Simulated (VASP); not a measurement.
# Si7Mo (P6/mmm) in VASP: notebook

The runs below take Si7Mo through single point, with PBE.

Everything below comes from runs of VASP 6.6.1. Logs are shortened: lines on timing, memory, paths and dates and some standing lists are left out, and cuts for length are marked.

## Step 1: The cell of the first run

It takes space group P6/mmm (No. 191, hexagonal). Conventional cell: a = 6.819 Å, b = 6.819 Å, c = 4.810 Å, α = 90.00°, β = 90.00°, γ = 120.00°. Within 3.1 Å of Si (site symmetry mm2) lie 4 Si at 2.32 to 2.60 Å and 1 Mo at 2.60 Å. Within 3.2 Å of Si (site symmetry 6/mmm) lie 2 Mo at 2.40 Å. Mo (site symmetry 6/mmm) has 8 Si at 2.40 to 2.60 Å within 3.2 Å.

The cell was generated, and may not be a known phase.

## Step 2: Single point, PBE

Input file INCAR:

```
ALGO     = Normal         # electronic algorithm
EDIFF    = 1E-6           # SCF threshold, eV
ENCUT    = 500            # plane-wave cutoff, eV
GGA      = PE             # functional
GGA_COMPAT= F            
ISIF     = 2              # what is computed and relaxed
ISMEAR   = 0              # smearing method
LASPH    = T              # aspherical terms in the spheres
LCHARG   = F              # write CHGCAR
LREAL    = F              # projectors in reciprocal space
LWAVE    = F              # write WAVECAR
NBANDS   = 31             # bands
NELM     = 120            # most SCF steps
PREC     = Accurate       # precision mode
SIGMA    = 0.2            # smearing width, eV
```

Input file KPOINTS:

```
k-points
0
Gamma
  4 4 3
```

Input file POSCAR:

```
Si7Mo
1.0
    6.8194883317      0.0000000000      0.0000000000
   -3.4097441659      5.9058501361      0.0000000000
    0.0000000000      0.0000000000      4.8095234905
Si Mo
7 1
Direct
    0.2201534666      0.7798465334      0.0000000000
    0.2201534666      0.4403069332      0.0000000000
    0.5596930668      0.7798465334      0.0000000000
    0.7798465334      0.2201534666      0.0000000000
    0.7798465334      0.5596930668      0.0000000000
    0.4403069332      0.2201534666      0.0000000000
    0.0000000000      0.0000000000      0.5000000000
    0.0000000000      0.0000000000      0.0000000000
```

Potentials or basis: VASP PAW PBE potentials, release 64 (Si, Mo_sv).

Command:

```console
cat potpaw_PBE.64/Si/POTCAR potpaw_PBE.64/Mo_sv/POTCAR > POTCAR
mpirun -np 1 vasp_std > vasp.out
```

OUTCAR:

```text
EDIFF = 1E-6
   ENCUT = 500
   GGA = PE
   ISIF = 2
   ISMEAR = 0
   LASPH = T
   LREAL = F
   NELM = 120
   PREC = Accurate

 ion  position               nearest neighbor table
   1  0.220  0.780  0.000-   3 2.32   2 2.32   5 2.60   8 2.60   6 2.60
   2  0.220  0.440  0.000-   3 2.32   1 2.32   4 2.60   6 2.60   8 2.60
   3  0.560  0.780  0.000-   1 2.32   2 2.32   8 2.60   5 2.60   4 2.60
   4  0.780  0.220  0.000-   6 2.32   5 2.32   2 2.60   8 2.60   3 2.60
   5  0.780  0.560  0.000-   6 2.32   4 2.32   1 2.60   3 2.60   8 2.60
   6  0.440  0.220  0.000-   4 2.32   5 2.32   8 2.60   2 2.60   1 2.60
   7  0.000  0.000  0.500-   8 2.40   8 2.40
   8  0.000  0.000  0.000-   7 2.40   7 2.40   3 2.60   6 2.60   4 2.60   1 2.60   5 2.60   2 2.60

  LATTYP: Found a hexagonal cell.
 ALAT       =     6.8194883317
 C/A-ratio  =     0.7052616350

  Lattice vectors:

 A1 = (   6.8194883317,   0.0000000000,   0.0000000000)
 A2 = (  -3.4097441659,   5.9058501361,   0.0000000000)
 A3 = (   0.0000000000,   0.0000000000,   4.8095234905)

Analysis of symmetry for initial positions (statically):
=====================================================================
 Subroutine PRICEL returns:
 Original cell was already a primitive cell.

 Routine SETGRP: Setting up the symmetry group for a
 hexagonal supercell.

 Subroutine GETGRP returns: Found 24 space group operations
 (whereof 24 operations were pure point group operations)
 out of a pool of 24 trial point group operations.

The static configuration has the point symmetry D_6h.

Analysis of symmetry for dynamics (positions and initial velocities):
=====================================================================
 Subroutine PRICEL returns:
 Original cell was already a primitive cell.

 Routine SETGRP: Setting up the symmetry group for a
 hexagonal supercell.

 Subroutine GETGRP returns: Found 24 space group operations
 (whereof 24 operations were pure point group operations)
 out of a pool of 24 trial point group operations.

The dynamic configuration has the point symmetry D_6h.

 Subroutine INISYM returns: Found 24 space group operations
 (whereof 24 operations are pure point group operations),
 and found     1 'primitive' translations

----------------------------------------------------------------------------------------

                                     Primitive cell

  volume of cell :     193.7030

  direct lattice vectors                    reciprocal lattice vectors
[... 88 lines left out ...]
   ISIF   =      2    stress and relaxation
   ISYM   =      2    0-nonsym 1-usesym 2-fastsym
   POTIM  = 0.5000    time-step for ionic-motion
   TEBEG  =    0.0;   TEEND  =   0.0 temperature during run
   PSTRESS=    0.0 pullay stress
   NELECT =      42.0000    total number of electrons
   NUPDOWN=      -1.0000    fix difference up-down
   EMIN   =  10.00;   EMAX   =-10.00  energy-range for DOS
   EFERMI =   0.00;   METHOD = LEGACY
   ISMEAR =     0;   SIGMA  =   0.20  broadening in eV -4-tet -1-fermi 0-gaus
   EFERMI_NEDOS =   21; number of points for ismear=-14 and -15
   IALGO  =     38    algorithm
   IMIX   =      4    mixing-type and parameters
     AMIX     =   0.40;   BMIX     =  1.00
     AMIX_MAG =   1.60;   BMIX_MAG =  1.00
  volume/ion in A,a.u.               =      24.21       163.40
  Fermi-wavevector in a.u.,A,eV,Ry     =   0.983511  1.858566 13.160829  0.967294
  Thomas-Fermi vector in A             =   2.114674
   LORBIT       =      0    0 simple, 1 ext, 2 COOP (PROOUT), +10 PAW based schemes
   GGA     = PE    functional components
   LHFCALC =     F    Hartree Fock is set to
   AEXX    =    0.0000 exact exchange contribution
   IVDW    =     0    specifies the selected vdW correction
   LEPSILON=     F    determine dielectric tensor
   LRPA    =     F    only Hartree local field effects (RPA)
 non-spin polarized calculation
 Gauss-broadening in eV      SIGMA  =   0.20
  energy-cutoff  :      500.00
  volume of cell :      193.70
 maximum number of plane-waves:      4932
 NGX is ok and might be reduce to    50

 number of electron      42.0000008 magnetization

 Free energy of the ion-electron system (eV)
  ---------------------------------------------------
  ext. energy  EPLUGINS =         0.00000000
  ---------------------------------------------------
  free energy    TOTEN  =       -43.37847452 eV

  energy without entropy =      -43.32517922  energy(sigma->0) =      -43.35182687

 E-fermi :   4.7288     XC(G=0):  -8.6687

 val. band max:        4.6252140538   @ k =   0.2500   0.0000   0.0000
 cond. band min:       4.8294280421   @ k =   0.0000   0.0000   0.0000
 fundamental gap:      0.2042139883
 Fermi energy:         4.7287740154

 k-point     1 :       0.0000    0.0000    0.0000
  band No.  band energies     occupation
      1     -56.2342      2.00000
      2     -30.4254      2.00000
      3     -30.4254      2.00000
      4     -30.3945      2.00000
      5      -7.1893      2.00000
      6      -4.4970      2.00000
[... 261 lines left out ...]
     30       7.7435      0.00000
     31       8.3784      0.00000

------------------------ aborting loop because EDIFF is reached ----------------------------------------

  FORCE on cell =-STRESS in cart. coord.  units (eV):
  Direction    XX          YY          ZZ          XY          YZ          ZX
  --------------------------------------------------------------------------------------
  -------------------------------------------------------------------------------------
  Total        0.0971856      0.0971856      0.0443483     -0.0000000      0.0000000     -0.0000000
  in kB        0.8038521      0.8038521      0.3668187     -0.0000000      0.0000000     -0.0000000
  external PRESSURE =       0.6581743 kB  Pullay stress =       0.0000000 kB

 VOLUME and BASIS-vectors are now :
 -----------------------------------------------------------------------------
  energy-cutoff  :      500.00
  volume of cell :      193.70
      direct lattice vectors                 reciprocal lattice vectors
     6.819488332  0.000000000  0.000000000     0.146638567  0.084661816  0.000000000
    -3.409744166  5.905850136  0.000000000     0.000000000  0.169323633  0.000000000
     0.000000000  0.000000000  4.809523491     0.000000000  0.000000000  0.207920806

 POSITION                                       TOTAL-FORCE (eV/Angst)
 -----------------------------------------------------------------------------------
     -1.15774      4.60566      0.00000        -0.001778      0.001026     -0.000000
     -0.00000      2.60039      0.00000         0.000000     -0.002053     -0.000000
      1.15774      4.60566      0.00000         0.001778      0.001026     -0.000000
      4.56749      1.30019      0.00000         0.001778     -0.001026      0.000000
      3.40974      3.30546      0.00000        -0.000000      0.002053      0.000000
      2.25200      1.30019      0.00000        -0.001778     -0.001026      0.000000
      0.00000      0.00000      2.40476         0.000000      0.000000      0.000000
      0.00000      0.00000      0.00000         0.000000      0.000000      0.000000
 -----------------------------------------------------------------------------------
    total drift:                               -0.000000     -0.000000      0.000000

  FREE ENERGIE OF THE ION-ELECTRON SYSTEM (eV)
  ---------------------------------------------------
  free  energy   TOTEN  =       -43.3784745189 eV

  energy  without entropy=      -43.3251792193  energy(sigma->0) =      -43.35182687
```

OSZICAR:

```text
N       E                     dE             d eps       ncg     rms          rms(c)
DAV:   1     0.179197082465E+03    0.17920E+03   -0.17157E+04   560   0.111E+03
DAV:   2    -0.343219104027E+02   -0.21352E+03   -0.20442E+03   604   0.236E+02
DAV:   3    -0.450579032615E+02   -0.10736E+02   -0.10372E+02   634   0.443E+01
DAV:   4    -0.453496349188E+02   -0.29173E+00   -0.29063E+00   682   0.752E+00
DAV:   5    -0.453568761188E+02   -0.72412E-02   -0.72379E-02   669   0.108E+00    0.183E+01
DAV:   6    -0.439541639050E+02    0.14027E+01   -0.41032E+00   539   0.103E+01    0.700E+00
DAV:   7    -0.436562338495E+02    0.29793E+00   -0.28498E+00   577   0.827E+00    0.628E+00
DAV:   8    -0.433660504019E+02    0.29018E+00   -0.87941E-01   556   0.517E+00    0.885E-01
DAV:   9    -0.433751272978E+02   -0.90769E-02   -0.13078E-01   642   0.157E+00    0.108E+00
DAV:  10    -0.433750970617E+02    0.30236E-04   -0.51656E-03   676   0.385E-01    0.654E-01
DAV:  11    -0.433779517723E+02   -0.28547E-02   -0.66692E-03   607   0.389E-01    0.801E-02
DAV:  12    -0.433782892949E+02   -0.33752E-03   -0.72545E-04   619   0.132E-01    0.496E-02
DAV:  13    -0.433784599077E+02   -0.17061E-03   -0.27901E-04   568   0.747E-02    0.440E-02
DAV:  14    -0.433784725690E+02   -0.12661E-04   -0.36567E-05   603   0.302E-02    0.247E-02
DAV:  15    -0.433784746013E+02   -0.20323E-05   -0.13818E-05   599   0.178E-02    0.478E-03
DAV:  16    -0.433784745189E+02    0.82450E-07   -0.52562E-07   396   0.369E-03
   1 F= -.43378475E+02 E0= -.43351827E+02  d E =-.532953E-01
```

Run time: 46 s. Hardware: 1 thread of Intel Xeon (Emerald Rapids), shared host; peak memory 0.29 GiB.

Results:

```
Free energy            : -43.3785 eV
Pressure               : 0.1 GPa
Band gap on the k mesh : zero (bands 21 and 22 overlap by 0.17 eV)
```

Forces on the atoms (eV/Å):
```
Si  -0.002  0.001  0.000
Si   0.000 -0.002  0.000
Si   0.002  0.001  0.000
Si   0.002 -0.001  0.000
Si   0.000  0.002  0.000
Si  -0.002 -0.001  0.000
Si   0.000  0.000  0.000
Mo   0.000  0.000  0.000
```

Levels at points of the mesh, in eV from the Fermi level:
```tsv
k point	band 17	band 18	band 19	band 20	band 21	band 22	band 23	band 24	band 25	band 26
(0.00, 0.00, 0.00)	-2.04	-0.31	-0.28	-0.20	-0.20	0.10	0.69	0.69	1.27	1.27
(0.50, 0.00, 0.00)	-2.30	-2.26	-0.75	-0.72	-0.43	0.12	0.17	1.21	1.79	1.96
```

Caveat: the k points lie up to 0.44 Å⁻¹ apart.

## Step 3: Single point, PBE

This run uses another cell than the first one, of 15.05 Å³/atom.

Input file INCAR:

```
SYSTEM = Si7Mo
  PREC = Accurate
  ENCUT = 500
  EDIFF = 1E-6
  ISMEAR = 0
  SIGMA = 0.1
  LREAL = .FALSE.
  LASPH = .TRUE.
  NELM = 120
  ALGO = Normal
  ISIF = 2
  LWAVE = .FALSE.
  LCHARG = .TRUE.
  GGA = PE
  LELF = .TRUE.
  LVHAR = .TRUE.
  NBANDS = 31
  GGA_COMPAT = .FALSE.
```

Input file KPOINTS:

```
Automatic mesh
0
G
  6 6 4
  0 0 0
```

Input file POSCAR:

```
Si7Mo
1.0
    4.4379723141      0.0000000000      0.0000000000
   -2.2189861570      3.8433967653      0.0000000000
    0.0000000000      0.0000000000      7.0590245353
Si Mo
7 1
Direct
    0.3333333333      0.6666666667      0.0000000000
    0.6666666667      0.3333333333      0.0000000000
    0.3333333333      0.6666666667      0.6635500566
    0.6666666667      0.3333333333      0.6635500566
    0.6666666667      0.3333333333      0.3364499434
    0.3333333333      0.6666666667      0.3364499434
    0.0000000000      0.0000000000      0.0000000000
    0.0000000000      0.0000000000      0.5000000000
```

Potentials or basis: VASP PAW PBE potentials, release 64 (Si, Mo_sv).

Command:

```console
cat potpaw_PBE.64/Si/POTCAR potpaw_PBE.64/Mo_sv/POTCAR > POTCAR
mpirun -np 1 vasp_std > vasp.out
```

It took 72 s on 1 thread of Intel Xeon 8481C, shared host; peak memory 0.25 GiB.

The run converged. Its results:

```yaml
Free_energy: -46.1673 eV
Pressure: 1.2 GPa
Largest_force: 0.015 eV/Å
Band_gap_on_the_k_mesh: zero (bands 21 and 22 overlap by 2.88 eV)
```

Forces on the atoms (eV/Å):
```
Si   0.000  0.000  0.000
Si   0.000  0.000  0.000
Si   0.000  0.000  0.015
Si   0.000  0.000  0.015
Si   0.000  0.000 -0.015
Si   0.000  0.000 -0.015
Si   0.000  0.000  0.000
Mo   0.000  0.000  0.000
```

Stress tensor (GPa, compression positive):
```
1.00 0.00 0.00
0.00 1.00 0.00
0.00 0.00 1.62
```

Levels at points of the mesh, in eV from the Fermi level:
```tsv
k point	band 18	band 19	band 20	band 21	band 22	band 23	band 24	band 25
(0.00, 0.00, 0.00)	-2.69	-2.42	-2.02	-2.02	-1.64	-1.64	0.46	0.46
(0.50, 0.00, 0.00)	-1.40	-1.37	-1.02	0.00	1.16	1.33	2.03	2.42
(0.00, 0.00, 0.50)	-1.48	-1.48	-1.29	-0.54	-0.26	-0.26	-0.03	-0.03
(0.50, 0.00, 0.50)	-1.39	-1.21	0.25	1.24	1.57	1.80	2.09	2.21
```

## Step 4: Single point, PBE, collinear spin

This run uses another cell than the first one, of 15.05 Å³/atom.

Input file INCAR:

```
SYSTEM = Si7Mo
PREC = Accurate
ENCUT = 500
EDIFF = 1E-6
ISMEAR = 0
SIGMA = 0.1
LREAL = .False.
LASPH = .True.
NELM = 200
ALGO = Normal
ISIF = 2
LWAVE = .False.
LCHARG = .False.
ISPIN = 2
MAGMOM = 0 0 0 0 0 0 0 1
LORBIT = 11
LMAXMIX = 4
GGA = PE
NBANDS = 35
GGA_COMPAT = .False.
```

Input file KPOINTS:

```
regular mesh
0
Gamma
  6 6 4
  0 0 0
```

POSCAR is that of step 3.

Command:

```console
cat potpaw_PBE.64/Si/POTCAR potpaw_PBE.64/Mo_sv/POTCAR > POTCAR
mpirun -np 1 vasp_std > vasp.out
```

It took 87 s on 1 thread of Oxide Virtual Turin-like, shared host; peak memory 0.29 GiB.

The run converged. Its results:

```
Free energy                                           : -46.1673 eV
Pressure                                              : 1.2 GPa
Largest force                                         : 0.015 eV/Å
Band gap on the k mesh                                : zero (filled and empty bands overlap)
Net moment                                            : 0.00 μB per cell
Valence electrons inside the program's atomic spheres : Si 1.65, 1.63, 1.56 (each value once); Mo 12.30
```

Forces in eV/Å, atoms in the order of the input:
```
Si   0.000  0.000  0.000
Si   0.000  0.000  0.000
Si   0.000  0.000  0.015
Si   0.000  0.000  0.015
Si   0.000  0.000 -0.015
Si   0.000  0.000 -0.015
Si   0.000  0.000  0.000
Mo   0.000  0.000  0.000
```

Stress tensor (GPa, compression positive):
```
1.00 0.00 0.00
0.00 1.00 0.00
0.00 0.00 1.62
```

Levels at points of the mesh, in eV from the Fermi level:
Spin up:
| k point | band 19 | band 20 | band 21 | band 22 | band 23 | band 24 |
| --- | --- | --- | --- | --- | --- | --- |
| (0.00, 0.00, 0.00) | -2.42 | -2.02 | -2.02 | -1.64 | -1.64 | 0.46 |
| (0.50, 0.00, 0.00) | -1.37 | -1.02 | 0.00 | 1.16 | 1.33 | 2.03 |
| (0.00, 0.00, 0.50) | -1.48 | -1.29 | -0.54 | -0.26 | -0.26 | -0.03 |
| (0.50, 0.00, 0.50) | -1.21 | 0.25 | 1.24 | 1.57 | 1.80 | 2.09 |
Spin down:
```
           k point  band 17  band 18  band 19  band 20  band 21  band 22  band 23  band 24  band 25  band 26
(0.00, 0.00, 0.00)    -3.03    -2.69    -2.42    -2.02    -2.02    -1.64    -1.64     0.46     0.46     1.41
(0.50, 0.00, 0.00)    -1.91    -1.40    -1.37    -1.02     0.00     1.16     1.33     2.03     2.42     2.55
(0.00, 0.00, 0.50)    -3.03    -1.48    -1.48    -1.29    -0.54    -0.26    -0.26    -0.03    -0.03     1.38
(0.50, 0.00, 0.50)    -2.83    -1.39    -1.21     0.25     1.24     1.57     1.80     2.09     2.21     2.90
```

## Step 5: Summary

| spin | cell | k mesh | smearing | gap on the mesh (eV) | pressure (GPa) | largest force (eV/Å) |
| --- | --- | --- | --- | --- | --- | --- |
| off | a = 6.819, b = 6.819, c = 4.810 Å, angles 90.0, 90.0, 120.0°, 8 atoms, atomic positions A | 4 × 4 × 3 | gaussian 0.2 eV | none | 0.1 | - |
| off | a = 4.438, b = 4.438, c = 7.059 Å, angles 90.0, 90.0, 120.0°, 8 atoms, atomic positions B | 6 × 6 × 4 | gaussian 0.1 eV | none | 1.2 | 0.02 |
| collinear | a = 4.438, b = 4.438, c = 7.059 Å, angles 90.0, 90.0, 120.0°, 8 atoms, atomic positions B | 6 × 6 × 4 | gaussian 0.1 eV | none | 1.2 | 0.02 |

Alike in all rows: task single point; level PBE; potentials or basis VASP PAW PBE potentials, release 64 (Si, Mo_sv); cutoff (eV) 500.

Caveats: some runs use coarse meshes.

Total energies depend on the potentials used, so only differences within one code and one set of settings carry meaning.

The gap in the log of VASP goes by the Fermi energy; the results here count the filled bands.